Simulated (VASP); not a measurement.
Wanted: the native input for a VASP 6.6.1 run.

- Task: single point
- Functional: r2SCAN
- Potentials or basis: VASP PAW PBE potentials, release 64 (Al, N, Ga_d)
- Cutoff: 520 eV
- k mesh: 10 × 10 × 2
- Occupations: gaussian, width 0.02 eV
- Spin: no spin polarisation
- Dipole correction: no
- Further INCAR settings: ALGO = Normal; EDIFF = 1e-07; NBANDS = 46

Crystal: Al2GaN3.

```
Al N Ga
1.0
     3.12191    0.00000    0.00000
     0.00000    3.12191    0.00000
     0.00000    0.00000   13.22116
Al N Ga
4 6 2
Direct
  0.00000 0.00000 0.00500
  0.50000 0.50000 0.16828
  0.00000 0.00000 0.33172
  0.50000 0.50000 0.49500
  0.00000 0.50000 0.25000
  0.50000 0.00000 0.08657
  0.00000 0.50000 0.57563
  0.50000 0.00000 0.41343
  0.00000 0.50000 0.92437
  0.50000 0.00000 0.75000
  0.00000 0.00000 0.66321
  0.50000 0.50000 0.83679
```

These files were run (other wordings do the same):

POSCAR

```
Al2GaN3
1.0
    3.1219148140      0.0000000000      0.0000000000
    0.0000000000      3.1219148140      0.0000000000
    0.0000000000      0.0000000000     13.2211575483
Al N Ga
4 6 2
Direct
    0.0000000000      0.0000000000      0.0050021528
    0.5000000000      0.5000000000      0.1682845443
    0.0000000000      0.0000000000      0.3317154557
    0.5000000000      0.5000000000      0.4949978472
    1.0000000000      0.5000000000      0.2500000000
    0.5000000000      1.0000000000      0.0865710380
    1.0000000000      0.5000000000      0.5756288581
    0.5000000000      1.0000000000      0.4134289620
    1.0000000000      0.5000000000      0.9243711419
    0.5000000000      1.0000000000      0.7500000000
    0.0000000000      0.0000000000      0.6632056184
    0.5000000000      0.5000000000      0.8367943816
```

INCAR.step1

```
SYSTEM = Al2GaN3
PREC     = Accurate       ! precision mode
ENCUT    = 520            ! plane-wave cutoff, eV
ISMEAR   = 0              ! smearing method
SIGMA    = 0.02           ! smearing width, eV
LREAL    = .FALSE.        ! projectors in reciprocal space
LASPH    = .TRUE.         ! aspherical terms in the spheres
NELM     = 100            ! most SCF steps
NBANDS   = 46             ! bands
GGA      = PE             ! functional
ALGO     = Normal         ! electronic algorithm
EDIFF    = 1E-4           ! SCF threshold, eV
LWAVE    = .TRUE.         ! write WAVECAR
LCHARG   = .FALSE.        ! write CHGCAR
```

INCAR.step2

```
SYSTEM = Al2GaN3
PREC     = Accurate       ! precision mode
ENCUT    = 520            ! plane-wave cutoff, eV
EDIFF    = 1E-7           ! SCF threshold, eV
ISMEAR   = 0              ! smearing method
SIGMA    = 0.02           ! smearing width, eV
LREAL    = .FALSE.        ! projectors in reciprocal space
LASPH    = .TRUE.         ! aspherical terms in the spheres
NELM     = 100            ! most SCF steps
ALGO     = Normal         ! electronic algorithm
ISIF     = 2              ! what is computed and relaxed
LWAVE    = .FALSE.        ! write WAVECAR
LCHARG   = .FALSE.        ! write CHGCAR
METAGGA  = R2SCAN         ! meta-GGA
LMIXTAU  = .TRUE.       
NBANDS   = 46             ! bands
ISTART   = 1
```

KPOINTS

```
Automatic mesh
0
G
  10 10 2
  0 0 0
```

Potentials or basis: VASP PAW PBE potentials, release 64 (Al, N, Ga_d).

The run is started by

```bash
$ cat potpaw_PBE.64/Al/POTCAR potpaw_PBE.64/N/POTCAR potpaw_PBE.64/Ga_d/POTCAR > POTCAR
$ cp INCAR.step1 INCAR
$ mpirun -np 1 vasp_std > vasp.out
$ cp INCAR.step2 INCAR
$ mpirun -np 1 vasp_std > vasp.out
```

Results of the run:

```json
{
  "Pressure": "0.1 GPa",
  "Largest force": "0.091 eV/Å",
  "Band gap on the k mesh": "3.53 eV"
}
```

Caveat: the PAW data sets were made with another functional, which shifts forces and pressure a little.

Run time: 29 min on 1 thread of Intel Xeon 8259CL (shared host), peak memory 0.38 GiB.
